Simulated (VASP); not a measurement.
# CuI (F-43m) in VASP: notebook

Runs on CuI. Level: LDA. Tasks: elastic constants.

Program: VASP 6.6.1. These are calculated values, not measurements. Logs are shortened: lines on timing, memory, paths and dates and some standing lists are left out, and cuts for length are marked.

### Step 1. The cell of the first run

Symmetry: F-43m, No. 216, cubic system. Conventional cell: a = 5.539 Å, b = 5.539 Å, c = 5.539 Å, α = 90.00°, β = 90.00°, γ = 90.00°. Cu (site symmetry -43m) has 4 I at 2.40 Å within 3.2 Å. Within 3.2 Å of I (site symmetry -43m) lie 4 Cu at 2.40 Å.

### Step 2. Elastic constants, LDA

INCAR

```
SYSTEM = CuI
ALGO = Normal
EDIFF = 1E-8
ENCUT = 600
GGA_COMPAT = .False.
IBRION = 6
ISIF = 3
ISMEAR = 0
LASPH = .True.
LCHARG = .False.
LREAL = .False.
LWAVE = .False.
NBANDS = 16
NELM = 120
NFREE = 2
NSW = 1
POTIM = 0.015
PREC = Accurate
SIGMA = 0.01
```

KPOINTS

```
k-points
0
Gamma
  6 6 6
  0 0 0
```

POSCAR

```
CuI
1.0
    0.0000000000      2.7695229063      2.7695229063
    2.7695229063      0.0000000000      2.7695229063
    2.7695229063      2.7695229063      0.0000000000
Cu I
1 1
Direct
    0.7500000000      0.7500000000      0.7500000000
    0.0000000000      0.0000000000      0.0000000000
```

Potentials or basis: VASP PAW LDA potentials, release 64 (Cu, I).

Launch:

```bash
$ cat potpaw_LDA.64/Cu/POTCAR potpaw_LDA.64/I/POTCAR > POTCAR
$ mpirun -np 1 vasp_std > vasp.out
```

OUTCAR:

```text
SYSTEM = CuI
   EDIFF = 1E-8
   ENCUT = 600
   IBRION = 6
   ISIF = 3
   ISMEAR = 0
   LASPH = .True.
   LREAL = .False.
   NELM = 120
   NFREE = 2
   NSW = 1
   POTIM = 0.015
   PREC = Accurate

 ion  position               nearest neighbor table
   1  0.750  0.750  0.750-   2 2.40   2 2.40   2 2.40   2 2.40
   2  0.000  0.000  0.000-   1 2.40   1 2.40   1 2.40   1 2.40

  LATTYP: Found a face centered cubic cell.
 ALAT       =     5.5390458126

  Lattice vectors:

 A1 = (   0.0000000000,   2.7695229063,   2.7695229063)
 A2 = (   2.7695229063,   0.0000000000,   2.7695229063)
 A3 = (   2.7695229063,   2.7695229063,   0.0000000000)

Analysis of symmetry for initial positions (statically):
=====================================================================
 Subroutine PRICEL returns:
 Original cell was already a primitive cell.

 Routine SETGRP: Setting up the symmetry group for a
 face centered cubic supercell.

 Subroutine GETGRP returns: Found 24 space group operations
 (whereof 24 operations were pure point group operations)
 out of a pool of 48 trial point group operations.

The static configuration has the point symmetry T_d .

Analysis of symmetry for dynamics (positions and initial velocities):
=====================================================================
 Subroutine PRICEL returns:
 Original cell was already a primitive cell.

 Routine SETGRP: Setting up the symmetry group for a
 face centered cubic supercell.

 Subroutine GETGRP returns: Found 24 space group operations
 (whereof 24 operations were pure point group operations)
 out of a pool of 48 trial point group operations.

The dynamic configuration has the point symmetry T_d .

 Subroutine INISYM returns: Found 24 space group operations
 (whereof 24 operations are pure point group operations),
 and found     1 'primitive' translations

----------------------------------------------------------------------------------------

                                     Primitive cell

  volume of cell :      42.4859

  direct lattice vectors                    reciprocal lattice vectors
     0.000000000  2.769522906  2.769522906    -0.180536510  0.180536510  0.180536510
     2.769522906  0.000000000  2.769522906     0.180536510 -0.180536510  0.180536510
     2.769522906  2.769522906  0.000000000     0.180536510  0.180536510 -0.180536510

  length of vectors
     3.916696855  3.916696855  3.916696855     0.312698408  0.312698408  0.312698408

  position of ions in fractional coordinates (direct lattice)
     0.750000000  0.750000000  0.750000000
     0.000000000  0.000000000  0.000000000

  ion indices of the primitive-cell ions
   primitive index   ion index
                 1           1
                 2           2

----------------------------------------------------------------------------------------

 KPOINTS: k-points

Automatic generation of k-mesh.
 Grid dimensions read from file:
 generate k-points for:    6    6    6
[... 95 lines left out ...]

 number of electron      17.9999990 magnetization

 Free energy of the ion-electron system (eV)
  ---------------------------------------------------
  ext. energy  EPLUGINS =         0.00000000
  ---------------------------------------------------
  free energy    TOTEN  =        -6.67540162 eV

  energy without entropy =       -6.67540162  energy(sigma->0) =       -6.67540162

------------------------ aborting loop because EDIFF is reached ----------------------------------------

  FORCE on cell =-STRESS in cart. coord.  units (eV):
  Direction    XX          YY          ZZ          XY          YZ          ZX
  --------------------------------------------------------------------------------------
  -------------------------------------------------------------------------------------
  Total        3.9961838      3.9961838      3.9961838     -0.0000000      0.0000000      0.0000000
  in kB      150.6992715    150.6992715    150.6992715     -0.0000000      0.0000000      0.0000000
  external PRESSURE =     150.6992715 kB  Pullay stress =       0.0000000 kB
[... 89 lines left out ...]
  FREE ENERGIE OF THE ION-ELECTRON SYSTEM (eV)
  ---------------------------------------------------
  free  energy   TOTEN  =        -6.6114288390 eV

  energy  without entropy=       -6.6114288390  energy(sigma->0) =       -6.61142884

[... ionic steps 4 to 14 ...]

--------------------------------------- Ionic step       15  -------------------------------------------

 number of electron      17.9999996 magnetization

------------------------ aborting loop because EDIFF is reached ----------------------------------------
[... 67 lines left out ...]
--------------------------------------- Ionic step       17  -------------------------------------------

 number of electron      17.9999990 magnetization

 Free energy of the ion-electron system (eV)
  ---------------------------------------------------
  ext. energy  EPLUGINS =         0.00000000
  ---------------------------------------------------
  free energy    TOTEN  =        -6.67449118 eV

  energy without entropy =       -6.67449118  energy(sigma->0) =       -6.67449118

 E-fermi :   7.7129     XC(G=0): -10.5613

 val. band max:        7.6647746912   @ k =   0.0000   0.0000   0.0000
 cond. band min:       9.5338605966   @ k =   0.0000   0.0000   0.0000
 fundamental gap:      1.8690859054
 Fermi energy:         7.7129115019

 k-point     1 :       0.0000    0.0000    0.0000
  band No.  band energies     occupation
      1      -8.1213      2.00000
      2       2.4390      2.00000
      3       2.4640      2.00000
      4       2.4897      2.00000
      5       4.2863      2.00000
      6       4.2868      2.00000
[... 433 lines left out ...]
      3       2.2124      2.00000
      4       2.5569      2.00000
      5       4.2408      2.00000
      6       4.3284      2.00000
[... 8 lines left out ...]
     15      19.2488      0.00000
     16      19.3856      0.00000

 [... further k-points ...]

------------------------ aborting loop because EDIFF is reached ----------------------------------------

  FORCE on cell =-STRESS in cart. coord.  units (eV):
  Direction    XX          YY          ZZ          XY          YZ          ZX
  --------------------------------------------------------------------------------------
  -------------------------------------------------------------------------------------
  Total        3.9994951      4.0031121      4.0031121      0.0000000      0.1954856      0.0000000
  in kB      150.8241452    150.9605460    150.9605460      0.0000000      7.3719189      0.0000000
  external PRESSURE =     150.9150790 kB  Pullay stress =       0.0000000 kB
[... 17 lines left out ...]
  FREE ENERGIE OF THE ION-ELECTRON SYSTEM (eV)
  ---------------------------------------------------
  free  energy   TOTEN  =        -6.6744911806 eV

  energy  without entropy=       -6.6744911806  energy(sigma->0) =       -6.67449118

 INTERNAL STRAIN TENSORS FROM STRAINED CELLS
 ============================================

 INTERNAL STRAIN TENSOR FOR ION    1 for displacements in x,y,z  (eV/Angst):
          X           Y           Z          XY          YZ          ZX
  --------------------------------------------------------------------------------
  x     0.00000     0.00000    -0.00000     0.00000    13.04109    -0.00000
  y    -0.00000     0.00000    -0.00000     0.00000    -0.00000    13.04145
  z     0.00000     0.00000    -0.00000    13.04081    -0.00000     0.00000

 INTERNAL STRAIN TENSORS FROM DISPLACED ATOMS
 ============================================

 INTERNAL STRAIN TENSOR FOR ION    1 for displacements in x,y,z  (eV/Angst):
          X           Y           Z          XY          YZ          ZX
  --------------------------------------------------------------------------------
  x    -0.00000     0.00000     0.00000     0.00000    13.03623     0.00000
  y     0.00000     0.00000     0.00000     0.00000     0.00000    13.03623
  z     0.00000     0.00000     0.00000    13.03623     0.00000     0.00000

 INTERNAL STRAIN TENSOR FOR ION    2 for displacements in x,y,z  (eV/Angst):
          X           Y           Z          XY          YZ          ZX
  --------------------------------------------------------------------------------
  x     0.00000     0.00000     0.00000     0.00000   -13.03797     0.00000
  y     0.00000     0.00000     0.00000     0.00000     0.00000   -13.03797
  z     0.00000     0.00000     0.00000   -13.03797     0.00000     0.00000

 Eigenvectors and eigenvalues of the dynamical matrix
 ----------------------------------------------------

   1 f  =    6.823155 THz    42.871147 2PiTHz  227.595952 cm-1    28.218289 meV
             X         Y         Z           dx          dy          dz
      4.154284  4.154284  4.154284     0.407843   -0.576777   -0.407843
      0.000000  0.000000  0.000000    -0.289248    0.409058    0.289248
[... 21 lines left out ...]
   6 f/i=    0.007197 THz     0.045221 2PiTHz    0.240071 cm-1     0.029765 meV
             X         Y         Z           dx          dy          dz
      4.154284  4.154284  4.154284     0.171019   -0.525512   -0.171019
      0.000000  0.000000  0.000000     0.241138   -0.740977   -0.241138

--------------------------------------------------------------------------------------------------------

 ELASTIC MODULI CONTR FROM IONIC RELAXATION (kBar)
 Direction    XX          YY          ZZ          XY          YZ          ZX
 --------------------------------------------------------------------------------
 XX          -0.0000      0.0000      0.0000      0.0000      0.0000      0.0000
 YY           0.0000     -0.0000      0.0000      0.0000      0.0000      0.0000
 ZZ           0.0000      0.0000     -0.0000      0.0000      0.0000      0.0000
 XY           0.0000      0.0000      0.0000   -794.0585      0.0000      0.0000
 YZ           0.0000      0.0000      0.0000      0.0000   -794.0585      0.0000
 ZX           0.0000      0.0000      0.0000      0.0000      0.0000   -794.0585
 --------------------------------------------------------------------------------

 TOTAL ELASTIC MODULI (kBar)
 Direction    XX          YY          ZZ          XY          YZ          ZX
 --------------------------------------------------------------------------------
 XX        1180.0439   1071.4313   1071.4313      0.0000      0.0000     -0.0000
 YY        1071.4313   1180.0439   1071.4313      0.0000     -0.0000      0.0000
 ZZ        1071.4313   1071.4313   1180.0439      0.0000      0.0000      0.0000
 XY           0.0000      0.0000      0.0000    180.0779      0.0000     -0.0000
 YZ           0.0000     -0.0000      0.0000      0.0000    180.0779      0.0000
 ZX          -0.0000      0.0000      0.0000     -0.0000      0.0000    180.0779
 --------------------------------------------------------------------------------
```

It took 6.2 min on 1 thread of AMD EPYC 7R13 (Zen 3), shared host; peak memory 0.2 GiB.

Results:

```
Elastic constants C11, C12, C44                         : 133, 122, 18 GPa
Voigt bulk modulus                                      : 126 GPa
Highest phonon frequency at Γ, LO-TO splitting left out : 228 cm⁻¹
```

Phonon frequencies in cm⁻¹ (negative: imaginary):
```csv
q point,frequencies
"(0.000, 0.000, 0.000)",0 0 0 228 228 228
```

Elastic tensor in Voigt notation (GPa, in the Cartesian axes of the cell as first typed):
```
133 122 122   0   0   0
122 133 122   0   0   0
122 122 133   0   0   0
  0   0   0  18   0   0
  0   0   0   0  18   0
  0   0   0   0   0  18
```

Clamped-ion elastic tensor (GPa):
```
133 122 122   0   0   0
122 133 122   0   0   0
122 122 133   0   0   0
  0   0   0  97   0   0
  0   0   0   0  97   0
  0   0   0   0   0  97
```

Note on the elastic constants: the cell is under a pressure of 15.1 GPa, the mean of the first three numbers on the first "in kB" line of OUTCAR. VASP's IBRION = 6 tables leave the pressure out of the nine constants of the upper-left block (C11, C12, …, C33). This is a convention, and it matters only for a stressed cell: the moduli and the test of stability need the slopes of stress against strain, which include it. So 15.1 GPa was added to those nine, and the others, such as C44, are unchanged. That makes C11 133 GPa in place of 118, and the Voigt bulk modulus 126 GPa in place of 111. The table in the OUTCAR excerpt is as VASP printed it.

Caveat: the cell is under stress, which shifts elastic constants; spin-orbit coupling is left out, which moves the levels of the heavy elements.

### Step 3. Elastic constants, LDA

This run uses another cell than the first one, of 22.19 Å³/atom.

INCAR

```
SYSTEM = CuI
PREC     = Accurate       ! precision mode
ENCUT    = 600            ! plane-wave cutoff, eV
EDIFF    = 1E-8           ! SCF threshold, eV
ISMEAR   = 0              ! smearing method
SIGMA    = 0.01           ! smearing width, eV
LREAL    = .FALSE.        ! projectors in reciprocal space
LASPH    = .TRUE.         ! aspherical terms in the spheres
NELM     = 120            ! most SCF steps
ALGO     = Normal         ! electronic algorithm
ISIF     = 3              ! what is computed and relaxed
LWAVE    = .FALSE.        ! write WAVECAR
LCHARG   = .FALSE.        ! write CHGCAR
GGA      = CA             ! functional
NBANDS   = 16             ! bands
IBRION   = 6              ! ionic algorithm
NFREE    = 2            
POTIM    = 0.015          ! step
NSW      = 1              ! ionic steps
GGA_COMPAT= .FALSE.
```

KPOINTS

```
Automatic mesh
0
G
  6 6 6
  0 0 0
```

POSCAR

```
CuI
1.0
    0.0000000000      2.8100635219      2.8100635219
    2.8100635219      0.0000000000      2.8100635219
    2.8100635219      2.8100635219      0.0000000000
Cu I
1 1
Direct
    0.7500000000      0.7500000000      0.7500000000
    0.0000000000      0.0000000000      0.0000000000
```

Potentials or basis: VASP PAW LDA potentials, release 64 (Cu, I).

Launch:

```bash
$ cat potpaw_LDA.64/Cu/POTCAR potpaw_LDA.64/I/POTCAR > POTCAR
$ mpirun -np 1 vasp_std > vasp.out
```

OUTCAR:

```text
SYSTEM = CuI
   PREC = Accurate
   ENCUT = 600
   EDIFF = 1E-8
   ISMEAR = 0
   LREAL = .FALSE.
   LASPH = .TRUE.
   NELM = 120
   ISIF = 3
   GGA = CA
   IBRION = 6
   NFREE = 2
   POTIM = 0.015
   NSW = 1

 ion  position               nearest neighbor table
   1  0.750  0.750  0.750-   2 2.43   2 2.43   2 2.43   2 2.43
   2  0.000  0.000  0.000-   1 2.43   1 2.43   1 2.43   1 2.43

  LATTYP: Found a face centered cubic cell.
 ALAT       =     5.6201270438

  Lattice vectors:

 A1 = (   0.0000000000,   2.8100635219,   2.8100635219)
 A2 = (   2.8100635219,   0.0000000000,   2.8100635219)
 A3 = (   2.8100635219,   2.8100635219,   0.0000000000)
[... 870 lines left out ...]
          X           Y           Z          XY          YZ          ZX
  --------------------------------------------------------------------------------
  x     0.00000     0.00000     0.00000     0.00000    10.68296     0.00000
  y     0.00000     0.00000     0.00000     0.00000     0.00000    10.68296
  z     0.00000     0.00000     0.00000    10.68296     0.00000     0.00000

 INTERNAL STRAIN TENSOR FOR ION    2 for displacements in x,y,z  (eV/Angst):
          X           Y           Z          XY          YZ          ZX
  --------------------------------------------------------------------------------
  x     0.00000    -0.00000    -0.00000     0.00000   -10.68511     0.00000
  y     0.00000     0.00000     0.00000     0.00000     0.00000   -10.68511
  z    -0.00000    -0.00000     0.00000   -10.68511     0.00000     0.00000

 Eigenvectors and eigenvalues of the dynamical matrix
 ----------------------------------------------------

   1 f  =    6.253499 THz    39.291896 2PiTHz  208.594288 cm-1    25.862384 meV
             X         Y         Z           dx          dy          dz
      4.215095  4.215095  4.215095     0.000000    0.816201    0.000000
      0.000000  0.000000  0.000000     0.000000   -0.577768    0.000000
[... 21 lines left out ...]
   6 f/i=    0.001014 THz     0.006372 2PiTHz    0.033826 cm-1     0.004194 meV
             X         Y         Z           dx          dy          dz
      4.215095  4.215095  4.215095    -0.473380    0.331250    0.000000
      0.000000  0.000000  0.000000    -0.668735    0.467951    0.000000

--------------------------------------------------------------------------------------------------------

 ELASTIC MODULI CONTR FROM IONIC RELAXATION (kBar)
 Direction    XX          YY          ZZ          XY          YZ          ZX
 --------------------------------------------------------------------------------
 XX          -0.0000     -0.0000     -0.0000     -0.0000      0.0000      0.0000
 YY          -0.0000     -0.0000     -0.0000     -0.0000     -0.0000      0.0000
 ZZ          -0.0000     -0.0000     -0.0000      0.0000     -0.0000      0.0000
 XY          -0.0000     -0.0000      0.0000   -608.1708      0.0000      0.0000
 YZ           0.0000     -0.0000     -0.0000      0.0000   -608.1708      0.0000
 ZX           0.0000      0.0000      0.0000      0.0000      0.0000   -608.1708
 --------------------------------------------------------------------------------

 TOTAL ELASTIC MODULI (kBar)
 Direction    XX          YY          ZZ          XY          YZ          ZX
 --------------------------------------------------------------------------------
 XX        1034.0151    885.8880    885.8880     -0.0000     -0.0000      0.0000
 YY         885.8880   1034.0151    885.8880     -0.0000     -0.0000      0.0000
 ZZ         885.8880    885.8880   1034.0151      0.0000     -0.0000      0.0000
 XY          -0.0000     -0.0000      0.0000    217.7327      0.0000     -0.0000
 YZ          -0.0000     -0.0000     -0.0000      0.0000    217.7327     -0.0000
 ZX           0.0000      0.0000      0.0000     -0.0000     -0.0000    217.7327
 --------------------------------------------------------------------------------
```

Wall time 6.9 min (1 thread of AMD EPYC 7R13 (Zen 3), shared host); peak memory 0.2 GiB.

Results:

* Elastic constants C11, C12, C44: 113, 99, 22 GPa
* Voigt bulk modulus: 104 GPa
* Highest phonon frequency at Γ, LO-TO splitting left out: 209 cm⁻¹

Phonon frequencies in cm⁻¹ (negative: imaginary):
```tsv
q point	frequencies
(0.000, 0.000, 0.000)	0 0 0 209 209 209
```

Elastic tensor in Voigt notation (GPa, in the Cartesian axes of the cell as first typed):
```
113  99  99   0   0   0
 99 113  99   0   0   0
 99  99 113   0   0   0
  0   0   0  22   0   0
  0   0   0   0  22   0
  0   0   0   0   0  22
```

Clamped-ion elastic tensor (GPa):
```
113  99  99   0   0   0
 99 113  99   0   0   0
 99  99 113   0   0   0
  0   0   0  83   0   0
  0   0   0   0  83   0
  0   0   0   0   0  83
```

Note on the elastic constants: here the cell is under a pressure of 10.1 GPa, so 10.1 GPa was added to the nine constants of the upper-left block (C11, C12, …, C33). That makes C11 113 GPa in place of 103, and the Voigt bulk modulus 104 GPa in place of 94. The table in the OUTCAR excerpt is as VASP printed it.

Caveat: the cell is under stress, which shifts elastic constants; spin-orbit coupling is left out, which moves the levels of the heavy elements.

### Step 4. Elastic constants, LDA

This run uses another cell than the first one, of 22.88 Å³/atom.

INCAR

```
SYSTEM = CuI
PREC     = Accurate       ! precision mode
ENCUT    = 600            ! plane-wave cutoff, eV
EDIFF    = 1E-8           ! SCF threshold, eV
ISMEAR   = 0              ! smearing method
SIGMA    = 0.01           ! smearing width, eV
LREAL    = .False.        ! projectors in reciprocal space
LASPH    = .True.         ! aspherical terms in the spheres
NELM     = 120            ! most SCF steps
ALGO     = Normal         ! electronic algorithm
ISIF     = 3              ! what is computed and relaxed
LWAVE    = .False.        ! write WAVECAR
LCHARG   = .True.         ! write CHGCAR
IBRION   = 6              ! ionic algorithm
NFREE    = 2            
POTIM    = 0.015          ! step
NSW      = 1              ! ionic steps
GGA_COMPAT= .False.
```

KPOINTS

```
Automatic mesh
0
Gamma
  6 6 6
  0 0 0
```

POSCAR

```
CuI
1.0
    0.0000000000      2.8389844008      2.8389844008
    2.8389844008      0.0000000000      2.8389844008
    2.8389844008      2.8389844008      0.0000000000
Cu I
1 1
Direct
    0.7500000000      0.7500000000      0.7500000000
    0.0000000000      0.0000000000      0.0000000000
```

Launch:

```bash
$ cat potpaw_LDA.64/Cu/POTCAR potpaw_LDA.64/I/POTCAR > POTCAR
$ mpirun -np 1 vasp_std > vasp.out
```

It took 5.6 min on 1 thread of AMD EPYC 7R13 (Zen 3), shared host; peak memory 0.2 GiB.

The run converged. Its results:

```yaml
Elastic_constants_C11_C12_C44: 102, 85, 24 GPa
Voigt_bulk_modulus: 90 GPa
Highest_phonon_frequency_at_Γ_LO-TO_splitting_left_out: 196 cm⁻¹
```

Phonon frequencies in cm⁻¹ (negative: imaginary):
| q point | frequencies |
| --- | --- |
| (0.000, 0.000, 0.000) | 0 0 0 196 196 196 |

Elastic tensor in Voigt notation (GPa, in the Cartesian axes of the cell as first typed):
```
102  85  85   0   0   0
 85 102  85   0   0   0
 85  85 102   0   0   0
  0   0   0  24   0   0
  0   0   0   0  24   0
  0   0   0   0   0  24
```

Clamped-ion elastic tensor (GPa):
```
102  85  85   0   0   0
 85 102  85   0   0   0
 85  85 102   0   0   0
  0   0   0  73   0   0
  0   0   0   0  73   0
  0   0   0   0   0  73
```

Note on the elastic constants: here the cell is under a pressure of 7.1 GPa, so 7.1 GPa was added to the nine constants of the upper-left block (C11, C12, …, C33). That makes C11 102 GPa in place of 95, and the Voigt bulk modulus 90 GPa in place of 83.

Caveat: the cell is under stress, which shifts elastic constants; spin-orbit coupling is left out, which moves the levels of the heavy elements.
